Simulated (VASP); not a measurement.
# FeCo3 (Pm-3m) in VASP: a series of runs

Runs on FeCo3. Level: r2SCAN. Tasks: single point.

Everything below comes from runs of VASP 6.6.1. Logs are shortened: lines on timing, memory, paths and dates and some standing lists are left out, and cuts for length are marked.

## 1. The cell of the first run

Symmetry: Pm-3m, No. 221, cubic system. The conventional cell has a = 3.282 Å, b = 3.282 Å, c = 3.282 Å, α = 90.00°, β = 90.00°, γ = 90.00°. Fe (site symmetry m-3m) has 12 Co at 2.32 Å within 3.1 Å. Within 3.1 Å of Co (site symmetry 4/mmm) lie 4 Fe at 2.32 Å and 8 Co at 2.32 Å.

## 2. Single point, r2SCAN

File POSCAR:

```
FeCo3
1.0
    3.2822555600      0.0000000000      0.0000000000
    0.0000000000      3.2822555600      0.0000000000
    0.0000000000      0.0000000000      3.2822555600
Fe Co
1 3
Direct
    0.0000000000      0.0000000000      0.0000000000
    0.5000000000      0.5000000000      0.0000000000
    0.5000000000      0.0000000000      0.5000000000
    0.0000000000      0.5000000000      0.5000000000
```

File INCAR.step1:

```
SYSTEM = FeCo3
PREC = Accurate ; ENCUT = 520
ISMEAR = 0 ; SIGMA = 0.1
LREAL = .FALSE. ; LASPH = .TRUE.
NELM = 100 ; NBANDS = 26
GGA = PE ; ALGO = Normal
EDIFF = 1E-4 ; LWAVE = .TRUE.
LCHARG = .FALSE.
```

File INCAR.step2:

```
SYSTEM = FeCo3
PREC = Accurate ; ENCUT = 520
EDIFF = 1E-6 ; ISMEAR = 0
SIGMA = 0.1 ; LREAL = .FALSE.
LASPH = .TRUE. ; NELM = 100
ALGO = Normal ; ISIF = 2
LWAVE = .FALSE. ; LCHARG = .FALSE.
METAGGA = R2SCAN ; LMIXTAU = .TRUE.
NBANDS = 26 ; ISTART = 1
```

File KPOINTS:

```
Automatic mesh
0
G
  12 12 12
  0 0 0
```

Potentials or basis: VASP PAW PBE potentials, release 64 (Fe, Co).

Started as:

```sh
cat potpaw_PBE.64/Fe/POTCAR potpaw_PBE.64/Co/POTCAR > POTCAR
cp INCAR.step1 INCAR
mpirun -np 1 vasp_std > vasp.out
cp INCAR.step2 INCAR
mpirun -np 1 vasp_std > vasp.out
```

OUTCAR:

```text
SYSTEM = FeCo3
   PREC = Accurate
   ENCUT = 520
   EDIFF = 1E-6
   ISMEAR = 0
   LREAL = .FALSE.
   LASPH = .TRUE.
   NELM = 100
   ISIF = 2
   METAGGA = R2SCAN
   ISTART = 1

 ion  position               nearest neighbor table
   1  0.000  0.000  0.000-   2 2.32   3 2.32   4 2.32   3 2.32   4 2.32   2 2.32   4 2.32   4 2.32
                             2 2.32   3 2.32   3 2.32   2 2.32
   2  0.500  0.500  0.000-   1 2.32   3 2.32   4 2.32   3 2.32   4 2.32   1 2.32   3 2.32   3 2.32
                             1 2.32   4 2.32   4 2.32   1 2.32
   3  0.500  0.000  0.500-   1 2.32   2 2.32   4 2.32   1 2.32   2 2.32   2 2.32   4 2.32   2 2.32
                             1 2.32   4 2.32   1 2.32   4 2.32
   4  0.000  0.500  0.500-   1 2.32   2 2.32   3 2.32   1 2.32   2 2.32   1 2.32   3 2.32   1 2.32
                             2 2.32   3 2.32   2 2.32   3 2.32

  LATTYP: Found a simple cubic cell.
 ALAT       =     3.2822555600

  Lattice vectors:

 A1 = (   3.2822555600,   0.0000000000,   0.0000000000)
 A2 = (   0.0000000000,   3.2822555600,   0.0000000000)
 A3 = (   0.0000000000,   0.0000000000,   3.2822555600)

Analysis of symmetry for initial positions (statically):
=====================================================================
 Subroutine PRICEL returns:
 Original cell was already a primitive cell.

 Routine SETGRP: Setting up the symmetry group for a
 simple cubic supercell.

 Subroutine GETGRP returns: Found 48 space group operations
 (whereof 48 operations were pure point group operations)
 out of a pool of 48 trial point group operations.

The static configuration has the point symmetry O_h .

Analysis of symmetry for dynamics (positions and initial velocities):
=====================================================================
 Subroutine PRICEL returns:
 Original cell was already a primitive cell.

 Routine SETGRP: Setting up the symmetry group for a
 simple cubic supercell.

 Subroutine GETGRP returns: Found 48 space group operations
 (whereof 48 operations were pure point group operations)
 out of a pool of 48 trial point group operations.

The dynamic configuration has the point symmetry O_h .

 Subroutine INISYM returns: Found 48 space group operations
 (whereof 48 operations are pure point group operations),
 and found     1 'primitive' translations

----------------------------------------------------------------------------------------

                                     Primitive cell

  volume of cell :      35.3604
[... 93 lines left out ...]
   EDIFF  = 0.1E-05   stopping-criterion for ELM
   LREAL  =      F    real-space projection
   EDIFFG = 0.1E-04   stopping-criterion for IOM
   NSW    =      0    number of steps for IOM
   IBRION =     -1    ionic relax: 0-MD 1-quasi-New 2-CG
   NFREE  =      0    steps in history (QN), initial steepest desc. (CG)
   ISIF   =      2    stress and relaxation
   ISYM   =      2    0-nonsym 1-usesym 2-fastsym
   POTIM  = 0.5000    time-step for ionic-motion
   TEBEG  =    0.0;   TEEND  =   0.0 temperature during run
   PSTRESS=    0.0 pullay stress
   NELECT =      35.0000    total number of electrons
   NUPDOWN=      -1.0000    fix difference up-down
   EMIN   =  10.00;   EMAX   =-10.00  energy-range for DOS
   EFERMI =   0.00;   METHOD = LEGACY
   ISMEAR =     0;   SIGMA  =   0.10  broadening in eV -4-tet -1-fermi 0-gaus
   EFERMI_NEDOS =   21; number of points for ismear=-14 and -15
   IALGO  =     38    algorithm
   IMIX   =      4    mixing-type and parameters
     AMIX     =   0.40;   BMIX     =  1.00
     AMIX_MAG =   1.60;   BMIX_MAG =  1.00
  volume/ion in A,a.u.               =       8.84        59.66
  Fermi-wavevector in a.u.,A,eV,Ry     =   1.631518  3.083121 36.216667  2.661850
  Thomas-Fermi vector in A             =   2.723641
   LORBIT       =      0    0 simple, 1 ext, 2 COOP (PROOUT), +10 PAW based schemes
   METAGGA = R2SCAN    functional components
   LHFCALC =     F    Hartree Fock is set to
   AEXX    =    0.0000 exact exchange contribution
   IVDW    =     0    specifies the selected vdW correction
   LEPSILON=     F    determine dielectric tensor
   LRPA    =     F    only Hartree local field effects (RPA)
 non-spin polarized calculation
 Gauss-broadening in eV      SIGMA  =   0.10
  energy-cutoff  :      520.00
  volume of cell :       35.36
 maximum number of plane-waves:       976
   NGX = 13   NGY = 13   NGZ = 13

 number of electron      35.0000024 magnetization

 Free energy of the ion-electron system (eV)
  ---------------------------------------------------
  ext. energy  EPLUGINS =         0.00000000
  ---------------------------------------------------
  free energy    TOTEN  =       -51.28482207 eV

  energy without entropy =      -51.25445565  energy(sigma->0) =      -51.26963886

 E-fermi :  12.1224     XC(G=0): -16.0629

 val. band max:       12.1162930129   @ k =   0.5000   0.4167   0.2500
 cond. band min:      12.1244973738   @ k =   0.5000   0.1667   0.1667
 fundamental gap:      0.0082043609
 Fermi energy:        12.1223617060

 k-point     1 :       0.0000    0.0000    0.0000
  band No.  band energies     occupation
      1       1.5630      2.00000
      2       5.7712      2.00000
      3       5.7712      2.00000
      4       5.8422      2.00000
      5       6.7080      2.00000
      6       6.7080      2.00000
[... 685 lines left out ...]
     25      23.5905      0.00000
     26      26.3095      0.00000

 [... further k-points ...]

------------------------ aborting loop because EDIFF is reached ----------------------------------------

  FORCE on cell =-STRESS in cart. coord.  units (eV):
  Direction    XX          YY          ZZ          XY          YZ          ZX
  --------------------------------------------------------------------------------------
  -------------------------------------------------------------------------------------
  Total        9.8648810      9.8648810      9.8648810      0.0000000     -0.0000000      0.0000000
  in kB      446.9770817    446.9770817    446.9770817      0.0000000     -0.0000000      0.0000000
  external PRESSURE =     446.9770817 kB  Pullay stress =       0.0000000 kB

 VOLUME and BASIS-vectors are now :
 -----------------------------------------------------------------------------
  energy-cutoff  :      520.00
  volume of cell :       35.36
      direct lattice vectors                 reciprocal lattice vectors
     3.282255560  0.000000000  0.000000000     0.304668537  0.000000000  0.000000000
     0.000000000  3.282255560  0.000000000     0.000000000  0.304668537  0.000000000
     0.000000000  0.000000000  3.282255560     0.000000000  0.000000000  0.304668537

 POSITION                                       TOTAL-FORCE (eV/Angst)
 -----------------------------------------------------------------------------------
      0.00000      0.00000      0.00000         0.000000      0.000000      0.000000
      1.64113      1.64113      0.00000         0.000000      0.000000      0.000000
      1.64113      0.00000      1.64113         0.000000      0.000000      0.000000
      0.00000      1.64113      1.64113         0.000000      0.000000      0.000000
 -----------------------------------------------------------------------------------
    total drift:                                0.000000     -0.000000     -0.000000

  FREE ENERGIE OF THE ION-ELECTRON SYSTEM (eV)
  ---------------------------------------------------
  free  energy   TOTEN  =       -51.2848220655 eV

  energy  without entropy=      -51.2544556481  energy(sigma->0) =      -51.26963886
```

OUTCAR.step1:

```text
SYSTEM = FeCo3
   PREC = Accurate
   ENCUT = 520
   ISMEAR = 0
   LREAL = .FALSE.
   LASPH = .TRUE.
[... 928 lines left out ...]
      1.64113      1.64113      0.00000         0.000000      0.000000      0.000000
      1.64113      0.00000      1.64113         0.000000      0.000000      0.000000
      0.00000      1.64113      1.64113         0.000000      0.000000      0.000000
 -----------------------------------------------------------------------------------
    total drift:                                0.000000     -0.000000     -0.000000

  FREE ENERGIE OF THE ION-ELECTRON SYSTEM (eV)
  ---------------------------------------------------
  free  energy   TOTEN  =       -27.7609538980 eV

  energy  without entropy=      -27.7302363127  energy(sigma->0) =      -27.74559511
```

OSZICAR.step1:

```text
N       E                     dE             d eps       ncg     rms          rms(c)
DAV:   1     0.232102270306E+03    0.23210E+03   -0.15411E+04  4624   0.189E+03
DAV:   2    -0.201493588941E+02   -0.25225E+03   -0.23701E+03  4376   0.342E+02
DAV:   3    -0.324771017499E+02   -0.12328E+02   -0.11609E+02  4476   0.108E+02
DAV:   4    -0.326553983399E+02   -0.17830E+00   -0.17808E+00  4944   0.133E+01
DAV:   5    -0.326625467199E+02   -0.71484E-02   -0.71480E-02  6278   0.213E+00    0.261E+01
DAV:   6    -0.283969420665E+02    0.42656E+01   -0.26168E+01  4522   0.775E+01    0.102E+01
DAV:   7    -0.355912085026E+02   -0.71943E+01   -0.34225E+01  4798   0.107E+02    0.321E+01
DAV:   8    -0.280417315363E+02    0.75495E+01   -0.59526E+00  5312   0.786E+01    0.694E+00
DAV:   9    -0.277853962536E+02    0.25634E+00   -0.11096E+00  6386   0.182E+01    0.190E+00
DAV:  10    -0.277641103411E+02    0.21286E-01   -0.10534E-01  4534   0.365E+00    0.704E-01
DAV:  11    -0.277610320778E+02    0.30783E-02   -0.33854E-03  6532   0.647E-01    0.224E-01
DAV:  12    -0.277609538980E+02    0.78180E-04   -0.41753E-04  4450   0.232E-01
   1 F= -.27760954E+02 E0= -.27745595E+02  d E =-.307176E-01
```

It took 66 s on 1 thread of Intel Xeon 6975P-C (Granite Rapids), shared host; peak memory 0.19 GiB.

What came out:

```yaml
Free_energy: -51.2848 eV
Pressure: 44.7 GPa
Band_gap_on_the_k_mesh: zero (an odd number of electrons rules out a gap without spin polarisation)
```

Caveat: the cell stands under pressure; the PAW data sets were made with another functional, which shifts forces and pressure a little; the run has no spin polarisation.

## 3. Single point, r2SCAN, collinear spin, ferromagnetic start

This run uses another cell than the first one, of 10.61 Å³/atom.

File POSCAR:

```
FeCo3
1.0
    3.4879169971      0.0000000000      0.0000000000
    0.0000000000      3.4879169971      0.0000000000
    0.0000000000      0.0000000000      3.4879169971
Fe Co
1 3
Direct
    0.0000000000      0.0000000000      0.0000000000
    0.5000000000      0.5000000000      0.0000000000
    0.5000000000      0.0000000000      0.5000000000
    0.0000000000      0.5000000000      0.5000000000
```

File INCAR.step1:

```
SYSTEM = FeCo3
PREC = Accurate
ENCUT = 520
ISMEAR = 0
SIGMA = 0.1
LREAL = .False.
LASPH = .True.
NELM = 150
ISPIN = 2
MAGMOM = 4 3 3 3
LMAXMIX = 4
NBANDS = 30
GGA = PE
ALGO = Normal
EDIFF = 1E-4
LWAVE = .True.
LCHARG = .False.
```

File INCAR.step2:

```
SYSTEM = FeCo3
PREC = Accurate
ENCUT = 520
EDIFF = 1E-6
ISMEAR = 0
SIGMA = 0.1
LREAL = .False.
LASPH = .True.
NELM = 150
ALGO = Normal
ISIF = 2
LWAVE = .False.
LCHARG = .True.
ISPIN = 2
MAGMOM = 4 3 3 3
LORBIT = 11
LMAXMIX = 4
METAGGA = R2SCAN
LMIXTAU = .True.
LELF = .True.
LVHAR = .True.
NBANDS = 30
ISTART = 1
```

File KPOINTS:

```
Automatic mesh
0
Gamma
  12 12 12
  0 0 0
```

Potentials or basis: VASP PAW PBE potentials, release 64 (Fe, Co).

Started as:

```sh
cat potpaw_PBE.64/Fe/POTCAR potpaw_PBE.64/Co/POTCAR > POTCAR
cp INCAR.step1 INCAR
mpirun -np 1 vasp_std > vasp.out
cp INCAR.step2 INCAR
mpirun -np 1 vasp_std > vasp.out
```

Wall time 6.3 min (1 thread of Intel Xeon 6975P-C (Granite Rapids), shared host); peak memory 0.3 GiB.

Results (log left out):

* Free energy: -54.0789 eV
* Pressure: 8.8 GPa
* Net moment: 7.95 μB per cell
* Site moments: Fe +2.80; Co +1.78 μB
* Valence electrons inside the program's atomic spheres: Fe 7.31; Co 8.38

Levels at points of the mesh, in eV from the Fermi level:
Spin up:
```csv
k point,band 17,band 18,band 19,band 20,band 21,band 22,band 23,band 24,band 25,band 26
"(0.00, 0.00, 0.00)",-1.12,-1.12,-0.93,-0.93,-0.93,2.50,2.50,2.50,9.82,9.82
"(0.50, 0.00, 0.00)",-2.31,-2.31,-2.18,-2.07,-1.12,-0.93,8.18,8.18,8.25,8.25
"(0.50, 0.50, 0.00)",-2.21,-2.21,-2.20,-1.97,0.61,0.61,0.70,0.88,12.07,12.22
"(0.50, 0.50, 0.50)",-1.45,-1.45,-1.23,-1.23,-0.58,-0.45,-0.45,-0.45,6.26,6.26
```
Spin down:
```tsv
k point	band 10	band 11	band 12	band 13	band 14	band 15	band 16	band 17
(0.00, 0.00, 0.00)	-1.15	1.09	1.09	1.36	1.36	1.36	2.07	2.19
(0.50, 0.00, 0.00)	-2.24	-0.30	-0.30	-0.15	-0.03	0.53	0.53	0.76
(0.50, 0.50, 0.00)	-1.61	-1.41	-1.36	-0.11	0.11	0.22	0.22	0.38
(0.50, 0.50, 0.50)	-0.91	-0.91	-0.88	-0.88	-0.71	-0.71	-0.71	1.58
```

Caveat: the cell stands under pressure; the PAW data sets were made with another functional, which shifts forces and pressure a little.
